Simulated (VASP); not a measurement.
# Be3ZnTe4 (I4/mmm) in VASP: a series of runs

The runs below take Be3ZnTe4 through single point, with PBE.

All numbers are computed with VASP 6.6.1; they aren't measurements. Logs are shortened: lines on timing, memory, paths and dates and some standing lists are left out, and cuts for length are marked.

### Step 1. The cell of the first run

It takes space group I4/mmm (No. 139, tetragonal). Conventional cell: a = 5.493 Å, b = 5.493 Å, c = 10.920 Å, α = 90.00°, β = 90.00°, γ = 90.00°. Within 3.6 Å of Be (site symmetry -4m2) lie 6 Te at 2.73 to 2.75 Å. Be (site symmetry 4/mmm) has 6 Te at 2.54 to 2.75 Å within 3.4 Å. Zn (site symmetry 4/mmm) has 6 Te at 2.75 to 2.92 Å within 3.6 Å. Within 4.1 Å of Te (site symmetry mmm) lie 4 Be at 2.73 to 2.75 Å and 2 Zn at 2.75 Å and 12 Te at 3.74 to 4.01 Å. Within 3.4 Å of Te (site symmetry 4mm) lie 5 Be at 2.54 to 2.75 Å and 1 Zn at 2.92 Å.

### Step 2. Single point, PBE

The input, INCAR:

```
SYSTEM = Be3ZnTe4
ALGO = Normal
EDIFF = 1E-6
ENCUT = 600
GGA = PE
GGA_COMPAT = .False.
ISIF = 2
ISMEAR = 0
LASPH = .True.
LCHARG = .False.
LREAL = .False.
LWAVE = .False.
NBANDS = 31
NELM = 120
PREC = Accurate
SIGMA = 0.1
```

The input, KPOINTS:

```
k-points
0
Gamma
  4 4 4
  0 0 0
```

The input, POSCAR:

```
Be3ZnTe4
1.0
   -2.7464642697      2.7464642697      5.4600595054
    2.7464642697     -2.7464642697      5.4600595054
    2.7464642697      2.7464642697     -5.4600595054
Be Zn Te
3 1 4
Direct
    0.7500000000      0.2500000000      0.5000000000
    0.2500000000      0.7500000000      0.5000000000
    0.0000000000      0.0000000000      0.0000000000
    0.5000000000      0.5000000000      0.0000000000
    0.5000000000      0.0000000000      0.5000000000
    0.0000000000      0.5000000000      0.5000000000
    0.2327098641      0.2327098641      0.0000000000
    0.7672901359      0.7672901359      0.0000000000
```

Potentials or basis: VASP PAW PBE potentials, release 64 (Be, Zn, Te).

Started as:

```
> cat potpaw_PBE.64/Be/POTCAR potpaw_PBE.64/Zn/POTCAR potpaw_PBE.64/Te/POTCAR > POTCAR
> mpirun -np 1 vasp_std > vasp.out
```

OUTCAR:

```text
SYSTEM = Be3ZnTe4
   EDIFF = 1E-6
   ENCUT = 600
   GGA = PE
   ISIF = 2
   ISMEAR = 0
   LASPH = .True.
   LREAL = .False.
   NELM = 120
   PREC = Accurate

 ion  position               nearest neighbor table
   1  0.750  0.250  0.500-   5 2.73   6 2.73   8 2.75   7 2.75   8 2.75   7 2.75
   2  0.250  0.750  0.500-   5 2.73   6 2.73   8 2.75   7 2.75   8 2.75   7 2.75
   3  0.000  0.000  0.000-   7 2.54   8 2.54   5 2.75   6 2.75   6 2.75   5 2.75
   4  0.500  0.500  0.000-   5 2.75   6 2.75   5 2.75   6 2.75   7 2.92   8 2.92
   5  0.500  0.000  0.500-   1 2.73   2 2.73   3 2.75   4 2.75   4 2.75   3 2.75
   6  0.000  0.500  0.500-   1 2.73   2 2.73   3 2.75   4 2.75   3 2.75   4 2.75
   7  0.233  0.233  0.000-   3 2.54   2 2.75   1 2.75   1 2.75   2 2.75   4 2.92
   8  0.767  0.767  0.000-   3 2.54   2 2.75   1 2.75   1 2.75   2 2.75   4 2.92

  LATTYP: Found a body centered tetragonal cell.
 ALAT       =     5.4929285394
 C/A-ratio  =     1.9880322368

  Lattice vectors:

 A1 = (  -2.7464642697,   2.7464642697,   5.4600595054)
 A2 = (   2.7464642697,  -2.7464642697,   5.4600595054)
 A3 = (   2.7464642697,   2.7464642697,  -5.4600595054)

Analysis of symmetry for initial positions (statically):
=====================================================================
 Subroutine PRICEL returns:
 Original cell was already a primitive cell.

 Routine SETGRP: Setting up the symmetry group for a
 body centered tetragonal supercell.

 Subroutine GETGRP returns: Found 16 space group operations
 (whereof 16 operations were pure point group operations)
 out of a pool of 16 trial point group operations.

The static configuration has the point symmetry D_4h.

Analysis of symmetry for dynamics (positions and initial velocities):
=====================================================================
 Subroutine PRICEL returns:
 Original cell was already a primitive cell.

 Routine SETGRP: Setting up the symmetry group for a
 body centered tetragonal supercell.

 Subroutine GETGRP returns: Found 16 space group operations
 (whereof 16 operations were pure point group operations)
 out of a pool of 16 trial point group operations.

The dynamic configuration has the point symmetry D_4h.

 Subroutine INISYM returns: Found 16 space group operations
 (whereof 16 operations are pure point group operations),
 and found     1 'primitive' translations

----------------------------------------------------------------------------------------

                                     Primitive cell

  volume of cell :     164.7424

  direct lattice vectors                    reciprocal lattice vectors
    -2.746464270  2.746464270  5.460059505     0.000000000  0.182052250  0.091574094
     2.746464270 -2.746464270  5.460059505     0.182052250  0.000000000  0.091574094
     2.746464270  2.746464270 -5.460059505     0.182052250  0.182052250  0.000000000

  length of vectors
     6.700625476  6.700625476  6.700625476     0.203786252  0.203786252  0.257460761

  position of ions in fractional coordinates (direct lattice)
     0.750000000  0.250000000  0.500000000
     0.250000000  0.750000000  0.500000000
     0.000000000  0.000000000  0.000000000
     0.500000000  0.500000000  0.000000000
     0.500000000  0.000000000  0.500000000
     0.000000000  0.500000000  0.500000000
     0.232709864  0.232709864  0.000000000
     0.767290136  0.767290136  0.000000000

  ion indices of the primitive-cell ions
   primitive index   ion index
                 1           1
                 2           2
                 3           3
                 4           4
                 5           5
                 6           6
                 7           7
                 8           8

----------------------------------------------------------------------------------------

 KPOINTS: k-points

Automatic generation of k-mesh.
 Grid dimensions read from file:
 generate k-points for:    4    4    4

 Generating k-lattice:

  Cartesian coordinates                     Fractional coordinates (reciprocal lattice)
     0.000000000  0.045513063  0.022893523     0.250000000  0.000000000  0.000000000
     0.045513063  0.000000000  0.022893523     0.000000000  0.250000000  0.000000000
     0.045513063  0.045513063  0.000000000     0.000000000  0.000000000  0.250000000

  Length of vectors
     0.050946563  0.050946563  0.064365190

  Shift w.r.t. Gamma in fractional coordinates (k-lattice)
     0.000000000  0.000000000  0.000000000

 Subroutine IBZKPT returns following result:
 ===========================================

 Found     13 irreducible k-points:

 Following reciprocal coordinates:
            Coordinates               Weight
  0.000000  0.000000  0.000000      1.000000
  0.250000  0.000000 -0.000000      8.000000
  0.500000  0.000000 -0.000000      4.000000
  0.250000  0.250000 -0.000000      8.000000
  0.500000  0.250000 -0.000000     16.000000
 -0.250000  0.250000  0.000000      4.000000
  0.500000  0.500000 -0.000000      2.000000
  0.250000  0.250000  0.250000      2.000000
 -0.250000  0.250000  0.250000      4.000000
  0.500000  0.500000  0.250000      4.000000
 -0.250000  0.500000  0.250000      8.000000
 -0.250000 -0.250000  0.250000      2.000000
  0.500000  0.500000  0.500000      1.000000
   k-points           NKPTS =     13   k-points in BZ     NKDIM =     13   number of bands    NBANDS=     31
   number of dos      NEDOS =    301   number of ions     NIONS =      8
   total plane-waves  NPLWV = 157464
   dimension x,y,z NGX =    54 NGY =   54 NGZ =   54
   dimension x,y,z NGXF=   108 NGYF=  108 NGZF=  108
   ions per type =               3   1   4
   NGX,Y,Z   is equivalent  to a cutoff of  13.40, 13.40, 13.40 a.u.
   NGXF,Y,Z  is equivalent  to a cutoff of  26.80, 26.80, 26.80 a.u.
 SYSTEM =  Be3ZnTe4
   PREC   = accura    normal or accurate (medium, high low for compatibility)
   ISTART =      0    job   : 0-new  1-cont  2-samecut
   ICHARG =      2    charge: 1-file 2-atom 10-const
   ISPIN  =      1    spin polarized calculation?
   LNONCOLLINEAR =      F non collinear calculations
   LSORBIT =      F    spin-orbit coupling
   LASPH  =      T    aspherical Exc in radial PAW
   ENCUT  =  600.0 eV  44.10 Ry    6.64 a.u.  13.38 13.38 13.38*2*pi/ulx,y,z
   NELM   =    120;   NELMIN=  2; NELMDL= -5     # of ELM steps
   EDIFF  = 0.1E-05   stopping-criterion for ELM
   LREAL  =      F    real-space projection
   EDIFFG = 0.1E-04   stopping-criterion for IOM
   NSW    =      0    number of steps for IOM
   IBRION =     -1    ionic relax: 0-MD 1-quasi-New 2-CG
   NFREE  =      0    steps in history (QN), initial steepest desc. (CG)
   ISIF   =      2    stress and relaxation
   ISYM   =      2    0-nonsym 1-usesym 2-fastsym
   POTIM  = 0.5000    time-step for ionic-motion
   TEBEG  =    0.0;   TEEND  =   0.0 temperature during run
   PSTRESS=    0.0 pullay stress
   NELECT =      42.0000    total number of electrons
   NUPDOWN=      -1.0000    fix difference up-down
   EMIN   =  10.00;   EMAX   =-10.00  energy-range for DOS
   EFERMI =   0.00;   METHOD = LEGACY
   ISMEAR =     0;   SIGMA  =   0.10  broadening in eV -4-tet -1-fermi 0-gaus
   EFERMI_NEDOS =   21; number of points for ismear=-14 and -15
   IALGO  =     38    algorithm
   IMIX   =      4    mixing-type and parameters
     AMIX     =   0.40;   BMIX     =  1.00
     AMIX_MAG =   1.60;   BMIX_MAG =  1.00
  volume/ion in A,a.u.               =      20.59       138.97
  Fermi-wavevector in a.u.,A,eV,Ry     =   1.038061  1.961651 14.661236  1.077570
  Thomas-Fermi vector in A             =   2.172528
   LORBIT       =      0    0 simple, 1 ext, 2 COOP (PROOUT), +10 PAW based schemes
   GGA     = PE    functional components
   LHFCALC =     F    Hartree Fock is set to
   AEXX    =    0.0000 exact exchange contribution
   IVDW    =     0    specifies the selected vdW correction
   LEPSILON=     F    determine dielectric tensor
   LRPA    =     F    only Hartree local field effects (RPA)
 non-spin polarized calculation
 Gauss-broadening in eV      SIGMA  =   0.10
  energy-cutoff  :      600.00
  volume of cell :      164.74
 maximum number of plane-waves:      5517
 NGX is ok and might be reduce to    54
   NGX = 27   NGY = 27   NGZ = 27

 number of electron      41.9999995 magnetization

 Free energy of the ion-electron system (eV)
  ---------------------------------------------------
  ext. energy  EPLUGINS =         0.00000000
  ---------------------------------------------------
  free energy    TOTEN  =       -24.23704941 eV

  energy without entropy =      -24.23246745  energy(sigma->0) =      -24.23475843

 E-fermi :   6.4643     XC(G=0):  -9.9490

 val. band max:        6.4451199811   @ k =   0.5000   0.5000  -0.0000
 cond. band min:       6.6012080421   @ k =  -0.2500   0.5000   0.2500
 fundamental gap:      0.1560880610
 Fermi energy:         6.4642937956

 k-point     1 :       0.0000    0.0000    0.0000
  band No.  band energies     occupation
      1      -6.5378      2.00000
      2      -4.2535      2.00000
      3      -4.1016      2.00000
      4      -3.9932      2.00000
      5      -0.7778      2.00000
      6      -0.7778      2.00000
[... 23 lines left out ...]
     30      12.6084      0.00000
     31      13.1434      0.00000

 k-point     2 :       0.2500    0.0000   -0.0000
  band No.  band energies     occupation
      1      -6.2367      2.00000
      2      -4.5109      2.00000
      3      -4.3090      2.00000
      4      -4.0878      2.00000
      5      -0.8266      2.00000
      6      -0.7870      2.00000
[... 23 lines left out ...]
     30      12.2677      0.00000
     31      12.4220      0.00000

 k-point     3 :       0.5000    0.0000   -0.0000
  band No.  band energies     occupation
      1      -5.4619      2.00000
      2      -5.3747      2.00000
      3      -4.4630      2.00000
      4      -4.1298      2.00000
      5      -1.0169      2.00000
      6      -0.8165      2.00000
[... 23 lines left out ...]
     30      11.8708      0.00000
     31      11.9912      0.00000

 k-point     4 :       0.2500    0.2500   -0.0000
  band No.  band energies     occupation
      1      -5.8455      2.00000
      2      -4.5891      2.00000
      3      -4.5696      2.00000
      4      -4.3459      2.00000
      5      -0.8684      2.00000
      6      -0.8519      2.00000
[... 23 lines left out ...]
     30      12.0740      0.00000
     31      12.3811      0.00000

 k-point     5 :       0.5000    0.2500   -0.0000
  band No.  band energies     occupation
      1      -5.3716      2.00000
      2      -5.0579      2.00000
      3      -4.6147      2.00000
      4      -4.3024      2.00000
      5      -1.0166      2.00000
      6      -0.8708      2.00000
[... 23 lines left out ...]
     30      11.1422      0.00000
     31      11.6186      0.00000
[... 168 lines left out ...]
     30      11.4779      0.00000
     31      11.6764      0.00000

 k-point    11 :      -0.2500    0.5000    0.2500
  band No.  band energies     occupation
      1      -5.7999      2.00000
      2      -4.9809      2.00000
      3      -4.6654      2.00000
      4      -4.0837      2.00000
      5      -0.8814      2.00000
      6      -0.7824      2.00000
[... 23 lines left out ...]
     30      11.8091      0.00000
     31      11.8629      0.00000

 k-point    12 :      -0.2500   -0.2500    0.2500
  band No.  band energies     occupation
      1      -6.3006      2.00000
      2      -4.6814      2.00000
      3      -4.2723      2.00000
      4      -3.9715      2.00000
      5      -0.7972      2.00000
      6      -0.7706      2.00000
[... 23 lines left out ...]
     30      12.2471      0.00000
     31      12.9097      0.00000

 k-point    13 :       0.5000    0.5000    0.5000
  band No.  band energies     occupation
      1      -5.7525      2.00000
      2      -5.4644      2.00000
      3      -4.2908      2.00000
      4      -4.0228      2.00000
      5      -0.8139      2.00000
      6      -0.7619      2.00000
[... 23 lines left out ...]
     30      13.0468      0.00000
     31      13.4771      0.00000

------------------------ aborting loop because EDIFF is reached ----------------------------------------

  FORCE on cell =-STRESS in cart. coord.  units (eV):
  Direction    XX          YY          ZZ          XY          YZ          ZX
  --------------------------------------------------------------------------------------
  -------------------------------------------------------------------------------------
  Total        0.0657964      0.0657964      0.0782235      0.0000000      0.0000000      0.0000000
  in kB        0.6398933      0.6398933      0.7607514      0.0000000      0.0000000      0.0000000
  external PRESSURE =       0.6801793 kB  Pullay stress =       0.0000000 kB

 VOLUME and BASIS-vectors are now :
 -----------------------------------------------------------------------------
  energy-cutoff  :      600.00
  volume of cell :      164.74
      direct lattice vectors                 reciprocal lattice vectors
    -2.746464270  2.746464270  5.460059505     0.000000000  0.182052250  0.091574094
     2.746464270 -2.746464270  5.460059505     0.182052250  0.000000000  0.091574094
     2.746464270  2.746464270 -5.460059505     0.182052250  0.182052250  0.000000000

 POSITION                                       TOTAL-FORCE (eV/Angst)
 -----------------------------------------------------------------------------------
      0.00000      2.74646      2.73003         0.000000      0.000000      0.000000
      2.74646      0.00000      2.73003         0.000000      0.000000     -0.000000
      0.00000      0.00000      0.00000         0.000000      0.000000      0.000000
      0.00000      0.00000      5.46006         0.000000      0.000000      0.000000
      0.00000      2.74646      0.00000         0.000000      0.000000      0.000000
      2.74646      0.00000      0.00000         0.000000      0.000000      0.000000
      0.00000      0.00000      2.54122        -0.000000     -0.000000      0.003752
      0.00000      0.00000      8.37890        -0.000000     -0.000000     -0.003752
 -----------------------------------------------------------------------------------
    total drift:                                0.000000      0.000000      0.000000

  FREE ENERGIE OF THE ION-ELECTRON SYSTEM (eV)
  ---------------------------------------------------
  free  energy   TOTEN  =       -24.2370494149 eV

  energy  without entropy=      -24.2324674459  energy(sigma->0) =      -24.23475843
```

Run time: 4.2 min. Hardware: 1 thread of Intel Xeon 8259CL, shared host; peak memory 0.44 GiB.

Results:

```
Free energy            : -24.2370 eV
Pressure               : 0.1 GPa
Largest force          : 0.004 eV/Å
Band gap on the k mesh : zero (bands 21 and 22 overlap by 1.68 eV)
```

Forces in eV/Å, atoms in the order of the input:
```
Be   0.000  0.000  0.000
Be   0.000  0.000  0.000
Be   0.000  0.000  0.000
Zn   0.000  0.000  0.000
Te   0.000  0.000  0.000
Te   0.000  0.000  0.000
Te   0.000  0.000  0.004
Te   0.000  0.000 -0.004
```

Levels at points of the mesh, in eV from the Fermi level:
| k point | band 17 | band 18 | band 19 | band 20 | band 21 | band 22 | band 23 | band 24 | band 25 | band 26 |
| --- | --- | --- | --- | --- | --- | --- | --- | --- | --- | --- |
| (0.00, 0.00, 0.00) | -2.78 | -2.78 | -1.30 | -0.41 | -0.17 | -0.17 | 2.20 | 3.13 | 3.33 | 3.38 |
| (0.50, 0.00, 0.00) | -2.51 | -2.10 | -1.94 | -0.93 | -0.76 | 1.53 | 2.07 | 2.58 | 2.71 | 3.35 |
| (0.50, 0.50, 0.00) | -0.56 | -0.21 | -0.17 | -0.10 | -0.02 | 1.97 | 2.18 | 2.37 | 2.42 | 2.66 |
| (0.50, 0.50, 0.50) | -2.67 | -1.77 | -1.77 | -1.76 | -1.76 | -1.47 | -0.91 | 1.06 | 1.55 | 3.33 |

Caveat: spin-orbit coupling is left out, which moves the levels of the heavy elements.

### Step 3. Single point, PBE

This run uses another cell than the first one, of 21.83 Å³/atom.

The input, INCAR:

```
PREC     = Accurate       # precision mode
ENCUT    = 600            # plane-wave cutoff, eV
EDIFF    = 1E-6           # SCF threshold, eV
ISMEAR   = 0              # smearing method
SIGMA    = 0.1            # smearing width, eV
LREAL    = F              # projectors in reciprocal space
LASPH    = T              # aspherical terms in the spheres
NELM     = 120            # most SCF steps
ALGO     = Normal         # electronic algorithm
ISIF     = 2              # what is computed and relaxed
LWAVE    = F              # write WAVECAR
LCHARG   = F              # write CHGCAR
GGA      = PE             # functional
NBANDS   = 31             # bands
GGA_COMPAT= F
```

The input, KPOINTS:

```
regular mesh
0
Gamma
  4 4 4
```

The input, POSCAR:

```
Be3ZnTe4
1.0
   -2.7949161100      2.7949161100      5.5898322100
    2.7949161100     -2.7949161100      5.5898322100
    2.7949161100      2.7949161100     -5.5898322100
Be Zn Te
3 1 4
Direct
    0.7500000000      0.2500000000      0.5000000000
    0.2500000000      0.7500000000      0.5000000000
    0.0000000000      0.0000000000      0.0000000000
    0.5000000000      0.5000000000      0.0000000000
    0.5000000000      0.0000000000      0.5000000000
    0.0000000000      0.5000000000      0.5000000000
    0.2500000000      0.2500000000      0.0000000000
    0.7500000000      0.7500000000      0.0000000000
```

Potentials or basis: VASP PAW PBE potentials, release 64 (Be, Zn, Te).

Started as:

```
> cat potpaw_PBE.64/Be/POTCAR potpaw_PBE.64/Zn/POTCAR potpaw_PBE.64/Te/POTCAR > POTCAR
> mpirun -np 1 vasp_std > vasp.out
```

Wall time 3.6 min (1 thread of Intel Xeon 8259CL, shared host); peak memory 0.46 GiB.

It converged, with:

| Property | Result |
| --- | --- |
| Free energy | -23.9650 eV |
| Pressure | -3.2 GPa |
| Largest force | 0.720 eV/Å |
| Band gap on the k mesh | zero (bands 21 and 22 overlap by 1.49 eV) |

Forces on the atoms (eV/Å):
```
Be   0.000  0.000  0.000
Be   0.000  0.000  0.000
Be   0.000  0.000  0.000
Zn   0.000  0.000  0.000
Te   0.000  0.000  0.000
Te   0.000  0.000  0.000
Te   0.000  0.000 -0.720
Te   0.000  0.000  0.720
```

Levels at points of the mesh, in eV from the Fermi level:
```tsv
k point	band 17	band 18	band 19	band 20	band 21	band 22	band 23	band 24	band 25	band 26
(0.00, 0.00, 0.00)	-2.50	-2.50	-1.08	-0.17	-0.17	-0.16	1.94	2.92	2.96	3.38
(0.50, 0.00, 0.00)	-2.12	-2.12	-2.11	-0.70	-0.61	1.77	2.06	2.47	2.64	3.39
(0.50, 0.50, 0.00)	-0.38	-0.20	-0.15	0.01	0.03	2.16	2.26	2.50	2.55	2.67
(0.50, 0.50, 0.50)	-2.44	-1.55	-1.55	-1.54	-1.54	-1.28	-0.88	1.08	1.39	3.60
```

Caveat: the cell stands under tension; spin-orbit coupling is left out, which moves the levels of the heavy elements.
